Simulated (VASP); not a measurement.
Input of a VASP 6.6.1 run:

File INCAR:

```
SYSTEM = Al16BHN15
PREC     = Accurate       ! precision mode
ENCUT    = 520            ! plane-wave cutoff, eV
EDIFF    = 1E-6           ! SCF threshold, eV
ISMEAR   = -1             ! smearing method
SIGMA    = 0.01           ! smearing width, eV
LREAL    = Auto         
LASPH    = .TRUE.         ! aspherical terms in the spheres
NELM     = 120            ! most SCF steps
ALGO     = Normal         ! electronic algorithm
ISIF     = 2              ! what is computed and relaxed
LWAVE    = .FALSE.        ! write WAVECAR
LCHARG   = .TRUE.         ! write CHGCAR
GGA      = PE             ! functional
LELF     = .TRUE.         ! ELF
LVHAR    = .TRUE.       
NBANDS   = 86             ! bands
NELECT   = 126.0        
GGA_COMPAT= .FALSE.
```

File KPOINTS:

```
Automatic mesh
0
G
  1 1 1
  0 0 0
```

POSCAR

```
Al16BHN15
1.0
    6.2595139128      0.0000000578      0.0000000000
   -3.1297570064      5.4208980350      0.0000000000
    0.0000000000      0.0000000000     10.0348065929
Al N B H
16 15 1 1
Direct
    0.3321458836      0.1697624577      0.2513828123
    0.1634713859      0.3296777384      0.4996111608
    0.3295337512      0.1644671742      0.7502945955
    0.1673930078      0.3350283448      0.9998331418
    0.3318688273      0.6675836928      0.2492613784
    0.1724962138      0.8324488022      0.5019204279
    0.3307013550      0.6602136954      0.7479545801
    0.1718974781      0.8377084197      0.9934416188
    0.8366344112      0.1735660945      0.2486739887
    0.6545354752      0.2960623554      0.5068763279
    0.8366357097      0.1634047132      0.7509738203
    0.6641077494      0.3322595669      0.9959734140
    0.8398181665      0.6801984195      0.2156417277
    0.6548013764      0.8512390145      0.4968367840
    0.8331198645      0.6620658925      0.7485878794
    0.6635206374      0.8366285393      0.9949562225
    0.3257817148      0.1601903559      0.4406430054
    0.1689224295      0.3355066598      0.1892348303
    0.3316277831      0.1704579292      0.9388210402
    0.1660567295      0.3286488038      0.6883839667
    0.3268552038      0.6659163462      0.4378619632
    0.1763715677      0.8400325172      0.1854455897
    0.3321001857      0.6675452576      0.9369246782
    0.1685132153      0.8302808327      0.6918468838
    0.8348572633      0.1683299831      0.4359213649
    0.6671923882      0.3376516704      0.1903308026
    0.8332790030      0.1701290911      0.9394910850
    0.6646447732      0.3237269322      0.6940933576
    0.6655987471      0.8406201880      0.1860459869
    0.8320546589      0.6698406989      0.9412911947
    0.6672753128      0.8269246414      0.6867778366
    0.8167205119      0.6517383007      0.4489298052
    0.5949172196      0.5312798879      0.4389039064
```

Potentials or basis: VASP PAW PBE potentials, release 64 (Al, N, B, H).

The run is started by

```bash
$ cat potpaw_PBE.64/Al/POTCAR potpaw_PBE.64/N/POTCAR potpaw_PBE.64/B/POTCAR potpaw_PBE.64/H/POTCAR > POTCAR
$ mpirun -np 1 vasp_gam > vasp.out
```

Question: What does it give for the largest force?

Answer: 1.613 eV/Å.

Forces on the atoms (eV/Å):
```
Al   0.301 -0.132 -0.752
Al   0.116  0.146 -0.162
Al   0.471 -0.206 -0.388
Al  -0.113  0.053 -0.513
Al   0.135  0.205 -0.905
Al  -0.302  0.180  0.195
Al  -0.053  0.124 -0.325
Al  -0.068  0.097 -0.246
Al  -0.056 -0.167 -1.169
Al  -0.956  0.215  0.908
Al  -0.229  0.056 -0.304
Al  -0.116  0.039 -0.389
Al  -0.020 -0.134  0.687
Al  -0.704 -0.338  0.236
Al   0.288 -0.181 -0.772
Al  -0.177  0.148 -0.209
N    0.757 -0.538  0.273
N   -0.238  0.050  0.774
N    0.179 -0.100  0.474
N   -0.237  0.104  0.271
N    0.333  0.395  0.298
N   -0.224 -0.016  0.005
N    0.241 -0.065  0.365
N   -0.043  0.177  0.580
N    0.457  0.050  0.266
N    0.043  0.203  0.185
N    0.189 -0.218  0.450
N   -0.054 -0.350  0.661
N   -0.307  0.177  0.038
N    0.157 -0.109  0.530
N   -0.077  0.246  0.090
B   -0.598 -0.937 -1.168
H    0.902  0.828  0.015
```

Caveat: the k points lie up to 1.16 Å⁻¹ apart, too coarse for converged energies, forces and pressures; the cell carries a net charge on a neutralising background, which shifts energy and pressure.

Time and hardware: the PBE single point behind this (33 atoms in its input) took 92 s (wall time) on one MPI rank of Intel Xeon 8481C. The host was shared, so the time is rough.
